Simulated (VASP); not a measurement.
# AlRh: single point with PBEsol

The system is AlRh, a slab with vacuum.

```
Rh Al
1.0
     4.18607    0.00000    0.00000
     0.00000    5.12687    0.00000
     0.00000    0.00000   20.04210
Rh Al
6 6
Cartesian
  0.0000 -0.0410 7.1400
  2.0930 3.3530 8.1883
  0.0000 1.7000 9.4528
  2.0930 0.0089 10.5892
  0.0000 3.4828 11.8537
  2.0930 1.7499 12.9021
  0.0000 2.5354 7.0522
  2.0930 0.8100 8.1060
  0.0000 4.2636 9.4464
  2.0930 2.5723 10.5956
  0.0000 0.8989 11.9361
  2.0930 4.3004 12.9898
```

| Property | Result |
| --- | --- |
| Program | VASP 6.6.1 |
| Task | single point |
| Functional | PBEsol |
| Potentials or basis | VASP PAW PBE potentials, release 64 (Rh_pv, Al) |
| Cutoff | 400 eV |
| k mesh | 10 × 8 × 1 |
| Occupations | methfessel-paxton, width 0.1 eV |
| Spin | no spin polarisation |
| Dipole correction | yes |
| Further INCAR settings | ALGO = Normal; EDIFF = 1e-06; NBANDS = 66; NELMDL = -8 |

```json
{
  "Largest force": "0.027 eV/Å",
  "Band gap on the k mesh": "zero (bands 54 and 55 overlap by 0.45 eV)"
}
```

Forces in eV/Å, atoms in the order of the input:
```
Rh   0.000 -0.003 -0.027
Rh   0.000  0.003 -0.010
Rh   0.000 -0.010 -0.005
Rh   0.000  0.010  0.005
Rh   0.000 -0.003  0.010
Rh   0.000  0.003  0.027
Al   0.000 -0.001 -0.008
Al   0.000 -0.003  0.003
Al   0.000  0.002  0.002
Al   0.000 -0.002 -0.002
Al   0.000  0.003 -0.003
Al   0.000  0.001  0.008
```

Levels at points of the mesh, in eV from the Fermi level:
| k point | band 51 | band 52 | band 53 | band 54 | band 55 | band 56 | band 57 | band 58 |
| --- | --- | --- | --- | --- | --- | --- | --- | --- |
| (0.00, 0.00, 0.00) | -0.61 | -0.54 | -0.19 | -0.13 | -0.12 | 0.25 | 0.97 | 1.87 |
| (0.50, 0.00, 0.00) | -0.98 | -0.98 | -0.60 | -0.60 | -0.20 | -0.20 | 0.51 | 0.52 |
| (0.00, 0.50, 0.00) | -0.86 | -0.37 | -0.10 | -0.05 | 0.94 | 1.23 | 2.67 | 2.96 |
| (0.50, 0.50, 0.00) | -1.08 | -1.08 | -0.76 | -0.75 | 0.08 | 0.08 | 1.24 | 1.25 |

It took 38 min on 1 thread of Intel Xeon 8259CL, on a shared host, peak memory 0.63 GiB.

Caveat: the PAW data sets were made with another functional, which shifts forces and pressure a little.
